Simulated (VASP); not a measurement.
A run of VASP 6.6.1 is set up as follows.

The input INCAR:

```
SYSTEM = AlP
PREC     = Accurate       ! precision mode
ENCUT    = 500            ! plane-wave cutoff, eV
EDIFF    = 1E-6           ! SCF threshold, eV
ISMEAR   = 0              ! smearing method
SIGMA    = 0.05           ! smearing width, eV
LREAL    = .False.        ! projectors in reciprocal space
LASPH    = .True.         ! aspherical terms in the spheres
NELM     = 120            ! most SCF steps
ALGO     = Normal         ! electronic algorithm
ISIF     = 2              ! what is computed and relaxed
LWAVE    = .False.        ! write WAVECAR
LCHARG   = .False.        ! write CHGCAR
GGA      = CA             ! functional
NBANDS   = 11             ! bands
GGA_COMPAT= .False.
```

KPOINTS

```
Automatic mesh
0
Gamma
  10 10 10
  0 0 0
```

Contents of POSCAR:

```
AlP
1.0
    0.0000000000      2.6894881629      2.6894881629
    2.6894881629      0.0000000000      2.6894881629
    2.6894881629      2.6894881629      0.0000000000
Al P
1 1
Direct
    0.0000000000      0.0000000000      0.0000000000
    0.7500000000      0.7500000000      0.7500000000
```

Potentials or basis: VASP PAW LDA potentials, release 64 (Al, P).

Launch:

```sh
$ cat potpaw_LDA.64/Al/POTCAR potpaw_LDA.64/P/POTCAR > POTCAR
$ mpirun -np 1 vasp_std > vasp.out
```

Q: Estimate the band gap on the k mesh.

A: 1.35 eV, indirect (least direct gap 3.50 eV).

Q: Estimate the pressure.

A: 3.0 GPa.

 A k mesh can miss the band edges.

Time and hardware: the LDA single point behind this (2 atoms in its input) took 10 s on one MPI rank of Intel Xeon 6975P-C (Granite Rapids). The host was shared with other jobs, which can slow a run.
